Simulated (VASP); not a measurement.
Input of a VASP 6.6.1 run:

Contents of POSCAR:

```
LiRh
1.0
    2.6523000000      0.0000000000      0.0000000000
   -1.3261500000      2.2969600000      0.0000000000
    0.0000000000      0.0000000000      4.3266000000
Li Rh
1 1
Direct
    0.0000000000      0.0000000000      0.5000000000
    0.6289635411      0.3333333333      0.0000000000
```

Contents of INCAR.step1:

```
PREC = Accurate
ENCUT = 830
ISMEAR = 1
SIGMA = 0.02
LREAL = False
LASPH = True
NELM = 120
NBANDS = 16
GGA = PE
ALGO = Normal
EDIFF = 1E-5
LWAVE = True
LCHARG = False
GGA_COMPAT = False
```

INCAR.step2

```
PREC = Accurate
ENCUT = 830
EDIFF = 1E-6
ISMEAR = 1
SIGMA = 0.02
LREAL = False
LASPH = True
NELM = 120
ALGO = Normal
ISIF = 2
LWAVE = False
LCHARG = True
METAGGA = R2SCAN
LMIXTAU = True
LELF = True
LVHAR = True
NBANDS = 16
ISTART = 1
GGA_COMPAT = False
```

Contents of KPOINTS:

```
Automatic mesh
0
Gamma
  8 8 4
```

Potentials or basis: VASP PAW PBE potentials, release 64 (Li_sv, Rh_pv).

Run with:

```bash
$ cat potpaw_PBE.64/Li_sv/POTCAR potpaw_PBE.64/Rh_pv/POTCAR > POTCAR
$ cp INCAR.step1 INCAR
$ mpirun -np 1 vasp_std > vasp.out
$ cp INCAR.step2 INCAR
$ mpirun -np 1 vasp_std > vasp.out
```

Question: Estimate the pressure.

Answer: -0.6 GPa.

Question: Predict the largest force.

Answer: 0.076 eV/Å.

Stress tensor (GPa, compression positive):
```
-1.02  1.03  0.00
 1.03 -0.97  0.00
 0.00  0.00  0.15
```

Caveat: the k points lie up to 0.36 Å⁻¹ apart; the PAW data sets were made with another functional, which shifts forces and pressure a little.

Time and hardware: the r2SCAN single point behind this (2 atoms in its input) needed 4.3 min (wall time) on one MPI rank of Intel Xeon Platinum 8488C (Sapphire Rapids). The host was shared with other jobs, which can slow a run.
